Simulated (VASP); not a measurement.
Here is a VASP 6.6.1 calculation.

INCAR

```
PREC = Accurate
ENCUT = 520
EDIFF = 1E-7
ISMEAR = 0
SIGMA = 0.01
LREAL = F
LASPH = T
NELM = 60
ALGO = Normal
ISIF = 2
LWAVE = F
LCHARG = F
GGA = PE
NBANDS = 8
```

File KPOINTS:

```
regular mesh
0
Gamma
  1 1 1
```

POSCAR

```
H
1.0
   10.0000000000      0.0000000000      0.0000000000
    0.0000000000     10.3000000000      0.0000000000
    0.0000000000      0.0000000000     10.6000000000
H
2
Direct
    0.5000000000      0.4854368932      0.4372525094
    0.5000000000      0.4854368932      0.5061437170
```

Potentials or basis: VASP PAW PBE potentials, release 64 (H).

Command:

```sh
$ cat potpaw_PBE.64/H/POTCAR > POTCAR
$ mpirun -np 1 vasp_gam > vasp.out
```

Task: Predict the gap between the frontier levels.

Result: 10.25 eV.

Task: Estimate the largest force.

Result: 0.723 eV/Å.

Forces on the atoms (eV/Å):
```
H    0.000  0.000 -0.723
H    0.000  0.000  0.723
```

The PBE single point behind this (2 atoms in its input) took 61 s (wall time) on one MPI rank of Intel Xeon 6975P-C. The host was shared with other jobs.
